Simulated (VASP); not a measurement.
Here is a VASP 6.6.1 calculation.

Contents of INCAR:

```
SYSTEM = In2TeH2
  PREC = Accurate
  ENCUT = 520
  EDIFF = 1E-7
  ISMEAR = 0
  SIGMA = 0.1
  LREAL = .False.
  LASPH = .True.
  NELM = 60
  ALGO = Normal
  ISIF = 2
  LWAVE = .False.
  LCHARG = .False.
  GGA = PE
  NBANDS = 25
```

KPOINTS

```
regular mesh
0
Gamma
  6 6 6
  0 0 0
```

File POSCAR:

```
In2TeH2
1.0
    1.6546348146     -8.8566520222      0.0000000000
    1.6546348146      8.8566520222      0.0000000000
    0.0000000000      0.0000000000      3.2813724106
In Te H
2 1 2
Direct
    0.3461100989      0.6538899011      0.5000000000
    0.6538899011      0.3461100989      0.5000000000
    0.0000000000      0.0000000000      0.0000000000
    0.1842560271      0.8157439729      0.0000000000
    0.8157439729      0.1842560271      0.0000000000
```

Potentials or basis: VASP PAW PBE potentials, release 64 (In_d, Te, H).

Launch:

```bash
$ cat potpaw_PBE.64/In_d/POTCAR potpaw_PBE.64/Te/POTCAR potpaw_PBE.64/H/POTCAR > POTCAR
$ mpirun -np 1 vasp_std > vasp.out
```

Question: What does it give for the band gap on the k mesh?

Answer: Zero (bands 17 and 18 overlap by 2.25 eV).

Question: Estimate the largest force.

Answer: 0.031 eV/Å.

Forces on the atoms (eV/Å):
```
In   0.000  0.031  0.000
In   0.000 -0.031  0.000
Te   0.000  0.000  0.000
H    0.000 -0.003  0.000
H    0.000  0.003  0.000
```

Caveat: spin-orbit coupling is left out, which moves the levels of the heavy elements.

Time and hardware: the PBE single point behind this (5 atoms in its input) took 2.4 min of wall time on one MPI rank of Intel Xeon 6975P-C (Granite Rapids). The host was shared with other jobs.
